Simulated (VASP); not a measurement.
**ScAl3: single point with PBE**

Crystal: ScAl3.

```xyz
4
Lattice="4.1051 0.0000 0.0000 0.0000 4.1051 0.0000 0.0000 0.0000 4.1051" Properties=species:S:1:pos:R:3 pbc="T T T"
Al    0.0000    2.0525    2.0525
Al    2.0525    0.0000    2.0525
Al    2.0525    2.0525    0.0000
Sc    0.0000    0.0000    0.0000
```

| Item | Value |
| --- | --- |
| Program | VASP 6.6.1 |
| Task | single point |
| Functional | PBE |
| Potentials or basis | VASP PAW PBE potentials, release 64 (Al, Sc_sv) |
| Cutoff | 500 eV |
| k mesh | 10 × 10 × 10 |
| Occupations | gaussian, width 0.1 eV |
| Spin | no spin polarisation |

| Quantity | Value |
| --- | --- |
| Pressure | 0.0 GPa |
| Band gap on the k mesh | zero (bands 10 and 11 overlap by 3.74 eV) |

Levels at points of the mesh, in eV from the Fermi level:
| k point | band 6 | band 7 | band 8 | band 9 | band 10 | band 11 | band 12 | band 13 | band 14 | band 15 |
| --- | --- | --- | --- | --- | --- | --- | --- | --- | --- | --- |
| (0.00, 0.00, 0.00) | -2.62 | -2.62 | -1.83 | -1.83 | -1.83 | 1.25 | 1.29 | 1.29 | 1.29 | 4.66 |
| (0.50, 0.00, 0.00) | -7.30 | -1.71 | -1.71 | -1.46 | 0.78 | 0.97 | 0.97 | 1.34 | 1.61 | 2.13 |
| (0.50, 0.50, 0.00) | -5.63 | -5.63 | -4.34 | -0.54 | -0.54 | 1.18 | 1.35 | 2.05 | 2.46 | 3.38 |
| (0.50, 0.50, 0.50) | -4.79 | -4.79 | -4.45 | -2.96 | -2.96 | -2.96 | 0.92 | 2.57 | 2.57 | 3.96 |

Wall time 39 s on 1 thread of Intel Xeon 8481C (shared host), peak memory 0.21 GiB.
